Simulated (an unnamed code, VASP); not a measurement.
## AgPdCl3: VASP beside the unnamed code

INCAR

```
PREC = Accurate
ENCUT = 600
EDIFF = 1E-6
ISMEAR = 0
SIGMA = 0.1
LREAL = False
LASPH = True
NELM = 150
ALGO = Normal
ISIF = 3
LWAVE = False
LCHARG = False
ISPIN = 2
MAGMOM = 0 0.84 0 0 0
LORBIT = 11
LMAXMIX = 4
GGA = PE
IBRION = 2
NSW = 90
EDIFFG = -0.04
```

The input KPOINTS:

```
Automatic mesh
0
Gamma
  4 4 4
```

Contents of POSCAR:

```
AgPdCl3
1.0
    4.7279068565      0.0000000000      0.0000000000
    0.0000000000      4.7279068565      0.0000000000
    0.0000000000      0.0000000000      4.7279068565
Ag Pd Cl
1 1 3
Direct
    0.5000000000      0.5000000000      0.5000000000
    0.0000000000      0.0000000000      0.0000000000
    0.0000000000      0.5000000000      0.5000000000
    0.5000000000      0.0000000000      0.5000000000
    0.5000000000      0.5000000000      0.0000000000
```

Input for the unnamed code:

```yaml
crystal:
  lattice:
    - [4.7279068565, 0.0, 0.0]
    - [0.0, 4.7279068565, 0.0]
    - [0.0, 0.0, 4.7279068565]
  atoms:
    - { symbol: Ag, position: [0.5, 0.5, 0.5] }
    - { symbol: Pd, position: [0.0, 0.0, 0.0], spin: 0.84 }
    - { symbol: Cl, position: [0.0, 0.5, 0.5] }
    - { symbol: Cl, position: [0.5, 0.0, 0.5] }
    - { symbol: Cl, position: [0.5, 0.5, 0.0] }
basis:
  ecutwfc: 420
kpoints:
  mp_grid: { grid: [4, 4, 4] }
hamiltonian:
  xc: pbe
scf:
  occupations: { method: gaussian, width: 0.1 }
  lower_state_search: "off"
output:
  forces: true
  stress: true
  eigenvalues: true
  populations: true
magnetization:
  spin_polarized: true
relax:
  adjacent_minimum: "off"
  f_tol: 0.04
  max_steps: 70
  cell: { stress_tol: 0.4 }
```

Alike in both runs: task relaxation of cell and atoms; functional PBE; k mesh 4 × 4 × 4; occupations gaussian, width 0.1 eV; collinear spin.

|  | VASP | unnamed code |
| --- | --- | --- |
| version | VASP 6.6.1 | unnamed code |
| potentials or method | VASP PAW PBE potentials, release 64 (Ag, Pd, Cl) | scalar-relativistic, plane waves, PAW |
| plane-wave cutoff (eV) | 600 | 420 |
| valence electrons in the cell | 42 | 58 |

```tsv
	VASP	unnamed code	unnamed code less VASP
gap on the k mesh at the Fermi level, each at its own relaxed structure (eV)	none	none	-
net moment per atom (μB)	0.18	0.18	0.000
size of the moment on the site where the two differ most (μB)	0.79	0.80	+0.010
relaxed volume (Å³/atom)	24.95	25.01	+0.053
relaxed length of the cell vector where the two differ most in proportion (Å)	4.997	5.000	+0.0035
```

Site moments also hang on the region over which each program counts them. A gap of «none» marks a metal or a gap that the smearing closes. VASP's potentials hold 42 valence electrons a cell and the unnamed code's 58, so a difference there can come from the potentials and not from the codes.

Noted on VASP's run: the volume moved by over 15 %.

How long it took:

- unnamed code: 28 s of wall time on 1 thread of an Arm Neoverse V1, started by `dft run input.yaml --threads 1 --pin off --max-ram 2560MiB --backend cpu --events-out ev --progress --plain --runs-dir out`.

Each run was timed once on a host shared with other jobs, which can slow it. The unnamed code's time covers its whole relaxation, of 5 steps. The unnamed code was a development build. These times show the scale of the cost.
